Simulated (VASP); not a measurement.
Write the native input for VASP 6.6.1 that does the following.

| Property | Result |
| --- | --- |
| Task | single point |
| Functional | PBE |
| Potentials or basis | VASP PAW PBE potentials, release 64 (Mn_pv, F) |
| Cutoff | 520 eV |
| k mesh | 6 × 6 × 8 |
| Occupations | gaussian, width 0.02 eV |
| Spin | collinear spin, ferromagnetic start |
| Starting moments | [4.72, 4.72, 0.0, 0.0, 0.0, 0.0] μB |
| Hubbard terms | Mn d U = 3.9 eV |
| Dipole correction | no |
| Further INCAR settings | ALGO = Normal; EDIFF = 1e-07; NBANDS = 40 |

The structure of MnF2 lies in POSCAR:

```
MnF2
1.0
    4.9375527558      0.0000000000      0.0000000000
    0.0000000000      4.9375527558      0.0000000000
    0.0000000000      0.0000000000      3.3500414938
Mn F
2 4
Direct
    0.5000000000      0.5000000000      0.5000000000
    0.0000000000      0.0000000000      0.0000000000
    0.6947729243      0.6947729243      0.0000000000
    0.8052270757      0.1947729243      0.5000000000
    0.3052270757      0.3052270757      0.0000000000
    0.1947729243      0.8052270757      0.5000000000
```

One way to write it, as run:

INCAR

```
PREC = Accurate
ENCUT = 520
EDIFF = 1E-7
ISMEAR = 0
SIGMA = 0.02
LREAL = F
LASPH = T
NELM = 150
ALGO = Normal
ISIF = 2
LWAVE = F
LCHARG = F
ISPIN = 2
MAGMOM = 4.72 4.72 0 0 0 0
LORBIT = 11
LMAXMIX = 4
LDAU = T
LDAUTYPE = 2
LDAUL = 2 -1
LDAUU = 3.9 0
LDAUJ = 0 0
LDAUPRINT = 1
GGA = PE
NBANDS = 40
```

KPOINTS

```
Automatic mesh
0
Gamma
  6 6 8
```

Potentials or basis: VASP PAW PBE potentials, release 64 (Mn_pv, F).

Launch:

```console
$ cat potpaw_PBE.64/Mn_pv/POTCAR potpaw_PBE.64/F/POTCAR > POTCAR
$ mpirun -np 1 vasp_std > vasp.out
```

Results of the run:

| Property | Result |
| --- | --- |
| Pressure | 1.1 GPa |
| Largest force | 0.008 eV/Å |
| Band gap on the k mesh | 2.47 eV |
| Net moment | 10.00 μB per cell |
| Site moments | Mn +4.69; F +0.05 μB |
| Valence electrons inside the program's atomic spheres | Mn 11.23; F 6.10 |

Caveat: the run started ferromagnetic, and an antiferromagnetic order may lie lower in energy.

Wall time 5 min on 1 thread of Intel(R) Xeon(R) Processor (Emerald Rapids), on a shared host, peak memory 0.38 GiB.
